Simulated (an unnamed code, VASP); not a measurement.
MgF2: VASP beside the unnamed code

File INCAR:

```
SYSTEM = MgF2
PREC = Accurate
ENCUT = 600
EDIFF = 1E-6
ISMEAR = 0
SIGMA = 0.1
LREAL = .FALSE.
LASPH = .TRUE.
NELM = 120
ALGO = Normal
ISIF = 2
LWAVE = .FALSE.
LCHARG = .FALSE.
GGA = PE
NBANDS = 15
GGA_COMPAT = .FALSE.
```

The input KPOINTS:

```
Automatic mesh
0
G
  8 8 8
  0 0 0
```

Contents of POSCAR:

```
MgF2
1.0
   -1.4507623100      2.5571398000      2.2084326800
    1.4507623100     -2.5571398000      2.2084326800
    1.4507623100      2.5571398000     -2.2084326800
Mg F
1 2
Direct
    0.3656184200      0.8656184200      0.5000000000
    0.9789568800      0.2239234700      0.7550334100
    0.4688900500      0.2239234700      0.2449665900
```

Input for the unnamed code:

```yaml
crystal:
  lattice:
    - [-1.45076231, 2.5571398, 2.20843268]
    - [1.45076231, -2.5571398, 2.20843268]
    - [1.45076231, 2.5571398, -2.20843268]
  atoms:
    - { symbol: Mg, position: [0.36561842, 0.86561842, 0.5] }
    - { symbol: F, position: [0.97895688, 0.22392347, 0.75503341] }
    - { symbol: F, position: [0.46889005, 0.22392347, 0.24496659] }
basis:
  ecutwfc: 420
kpoints:
  mp_grid: { grid: [8, 8, 8] }
hamiltonian:
  xc: pbe
scf:
  occupations: { method: gaussian, width: 0.1 }
  lower_state_search: "off"
output:
  forces: true
  stress: true
  eigenvalues: true
```

Alike in both runs: task single point; functional PBE; k mesh 8 × 8 × 8; occupations gaussian, width 0.1 eV; no spin polarisation.

```csv
,VASP,unnamed code
version,VASP 6.6.1,unnamed code
potentials or method,"VASP PAW PBE potentials, release 64 (Mg, F), cutoff 600 eV","scalar-relativistic, plane waves, PAW"
valence electrons in the cell,16,24
```

|  | VASP | unnamed code | unnamed code less VASP |
| --- | --- | --- | --- |
| gap on the k mesh at the Fermi level (eV) | 5.95 | 5.99 | +0.045 |
| least direct gap on the mesh (eV) | 6.51 | 6.55 | +0.042 |
| pressure (GPa) | 2.7 | 3.7 | +0.99 |
| traceless stress, the component that is largest in VASP (GPa) | 6.13 | 6.07 | -0.060 |
| rms of the force components (eV/Å) | 0.075 | 0.074 | -0.0007 |

Atom by atom the forces differ by 0.009 eV/Å (rms over components). VASP's potentials hold 16 valence electrons a cell and the unnamed code's 24, so a difference there can come from the potentials and not from the codes.

How long it took:

|  | VASP | unnamed code |
| --- | --- | --- |
| wall time | not given | 4.3 s |
| run on | 1 core | 1 thread |
| processor | Intel Xeon 8259CL | Arm Neoverse V2 |
| launch command | `mpirun -np 1 vasp_std > vasp.out` | `dft run input.yaml --threads 1 --pin off --max-ram 2560MiB --backend cpu --events-out ev --progress --plain --runs-dir out` |

Each time is that of a single run on a shared host, so it is rough. A time includes anything else that the run computed. The unnamed code was a development build. These times show the scale of the cost.
